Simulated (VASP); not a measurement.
Here is a VASP 6.6.1 calculation.

The input INCAR:

```
SYSTEM = TiO2
ALGO     = Normal         ! electronic algorithm
EDIFF    = 1E-6           ! SCF threshold, eV
ENCUT    = 600            ! plane-wave cutoff, eV
GGA      = PE             ! functional
GGA_COMPAT= .FALSE.      
ISIF     = 2              ! what is computed and relaxed
ISMEAR   = 0              ! smearing method
LASPH    = .TRUE.         ! aspherical terms in the spheres
LCHARG   = .TRUE.         ! write CHGCAR
LELF     = .TRUE.         ! ELF
LREAL    = .FALSE.        ! projectors in reciprocal space
LVHAR    = .TRUE.       
LWAVE    = .FALSE.        ! write WAVECAR
NBANDS   = 33             ! bands
NELM     = 120            ! most SCF steps
PREC     = Accurate       ! precision mode
SIGMA    = 0.02           ! smearing width, eV
```

KPOINTS

```
k-points
0
G
  6 6 10
  0 0 0
```

Contents of POSCAR:

```
TiO2
1.0
    4.6435666772      0.0000000000      0.0000000000
    0.0000000000      4.6435666772      0.0000000000
    0.0000000000      0.0000000000      2.9636457678
Ti O
2 4
Direct
    0.0000000000      0.0000000000      0.0000000000
    0.5000000000      0.5000000000      0.5000000000
    0.3051199244      0.3051199244      0.0000000000
    0.6948800756      0.6948800756      0.0000000000
    0.1948800756      0.8051199244      0.5000000000
    0.8051199244      0.1948800756      0.5000000000
```

Potentials or basis: VASP PAW PBE potentials, release 64 (Ti_sv, O).

Launch:

```console
$ cat potpaw_PBE.64/Ti_sv/POTCAR potpaw_PBE.64/O/POTCAR > POTCAR
$ mpirun -np 1 vasp_std > vasp.out
```

Problem. Estimate the pressure.

Solution. 0.4 GPa.

Problem. Estimate the band gap on the k mesh.

Solution. 1.84 eV.

Stress tensor (GPa, compression positive):
```
0.32 0.00 0.00
0.00 0.32 0.00
0.00 0.00 0.65
```

A k mesh can miss the band edges.

The PBE single point behind this (6 atoms in its input) needed 3.6 min of wall time on one MPI rank of Intel Xeon 8481C. The host was shared with other jobs.
